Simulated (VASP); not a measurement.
**Rh: single point with r2SCAN**

Crystal: Rh.

```
Rh
1.0
    -1.52920    1.52920    1.52920
     1.52920   -1.52920    1.52920
     1.52920    1.52920   -1.52920
Rh
1
Cartesian
  0.0000 0.0000 0.0000
```

This isn't the form of Rh at room conditions, which is fcc.

```yaml
Program: VASP 6.6.1
Task: single point
Functional: r2SCAN
Potentials_or_basis: VASP PAW PBE potentials, release 64 (Rh_sv_GW)
Cutoff: 680 eV
k_mesh: 15 × 15 × 15
Occupations: fermi-dirac, width 0.05 eV
Spin: collinear spin, ferromagnetic start
Starting_moments: "[1.0] μB"
Dipole_correction: no
Further_INCAR_settings: ALGO = Normal; EDIFF = 1e-06; NBANDS = 18
```

```
Pressure                                              : 0.1 GPa
Net moment                                            : 0.93 μB per cell
Site moments                                          : Rh +0.93 μB
Valence electrons inside the program's atomic spheres : Rh 14.93
```

Levels at points of the mesh, in eV from the Fermi level:
Spin up:
```
           k point  band 5  band 6  band 7  band 8  band 9  band 10  band 11  band 12  band 13  band 14
(0.00, 0.00, 0.00)   -7.89   -3.45   -3.45   -3.45   -1.37    -1.37    18.81    18.81    18.81    29.18
```
Spin down:
```tsv
k point	band 5	band 6	band 7	band 8	band 9	band 10	band 11	band 12
(0.00, 0.00, 0.00)	-7.94	-2.78	-2.78	-2.78	0.02	0.02	18.88	18.88
```

Run time: 5.7 min on 1 thread of Intel(R) Xeon(R) Platinum 8259CL CPU @ 2.50GHz (Skylake/Cascade Lake) (shared host), peak memory 0.23 GiB.

Caveat: the PAW data sets were made with another functional, which shifts forces and pressure a little.
